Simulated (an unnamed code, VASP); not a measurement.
## TiTe: VASP beside the unnamed code

File INCAR:

```
ALGO = Normal
EDIFF = 1E-6
ENCUT = 500
GGA = PS
GGA_COMPAT = False
ISIF = 2
ISMEAR = -1
LASPH = True
LCHARG = True
LELF = True
LREAL = False
LVHAR = True
LWAVE = False
NBANDS = 26
NELM = 120
PREC = Accurate
SIGMA = 0.05
```

Contents of KPOINTS:

```
k-points
0
Gamma
  8 8 4
```

The input POSCAR:

```
TiTe
1.0
    3.8420000000      0.0000000000      0.0000000000
   -1.9210000000      3.3272696013      0.0000000000
    0.0000000000      0.0000000000      6.2749400000
Te Ti
2 2
Direct
    0.6666666667      0.3333333333      0.7500000000
    0.3333333333      0.6666666667      0.2500000000
    0.0000000000      0.0000000000      0.5000000000
    0.0000000000      0.0000000000      0.0000000000
```

input.yaml

```yaml
crystal:
  lattice:
    - [3.842, 0.0, 0.0]
    - [-1.921, 3.3272696013, 0.0]
    - [0.0, 0.0, 6.27494]
  atoms:
    - { symbol: Te, position: [0.6666666667, 0.3333333333, 0.75] }
    - { symbol: Te, position: [0.3333333333, 0.6666666667, 0.25] }
    - { symbol: Ti, position: [0.0, 0.0, 0.5] }
    - { symbol: Ti, position: [0.0, 0.0, 0.0] }
kpoints:
  mp_grid: { grid: [8, 8, 4] }
  band_path:
    path:
      - [0.0, 0.0, 0.0]
      - [0.5, 0.0, 0.0]
      - [0.3333333333, 0.3333333333, 0.0]
      - [0.0, 0.0, 0.0]
      - [0.0, 0.0, 0.5]
      - [0.5, 0.0, 0.5]
      - [0.3333333333, 0.3333333333, 0.5]
      - [0.0, 0.0, 0.5]
    npoints: 12
scf:
  occupations: { method: fermi_dirac, width: 0.05 }
hamiltonian:
  xc: pbesol
  pseudopotentials: { kind: all_electron, lapw: { basis_error: 0.002 } }
output:
  forces: true
  stress: true
  eigenvalues: true
```

Change from the starting cell: strain_z = -0.02.

Alike in both runs: functional PBEsol; k mesh 8 × 8 × 4; occupations fermi-dirac, width 0.05 eV; no spin polarisation.

|  | VASP | unnamed code |
| --- | --- | --- |
| version | VASP 6.6.1 | unnamed code |
| potentials or method | VASP PAW PBE potentials, release 64 (Te, Ti_sv), cutoff 500 eV | all-electron LAPW, scalar-relativistic |
| task | single point | band structure |

|  | VASP | unnamed code | unnamed code less VASP |
| --- | --- | --- | --- |
| gap on the k mesh at the Fermi level (eV) | none | none | - |
| pressure (GPa) | 6.2 | 6.1 | -0.08 |
| traceless stress, the component that is largest in VASP (GPa) | 4.03 | 4.02 | -0.014 |

VASP's potentials were made for PBE, not for PBEsol. A gap of «none» marks a metal or a gap that the smearing closes. The unnamed code ran all-electron here, and VASP with PAW potentials.

Spin-orbit coupling is off throughout.

How long it took:

- unnamed code: 20 s of wall time on 2 threads of an Arm Neoverse V2, started by `dft run input.yaml --threads 2 --pin off --max-ram 8192MiB --backend cpu --events-out ev --progress --plain --runs-dir out`.

Each time is that of a single run on a shared host, so it is rough. A time includes anything else that the run computed. The unnamed code was a development build. These times show the scale of the cost.
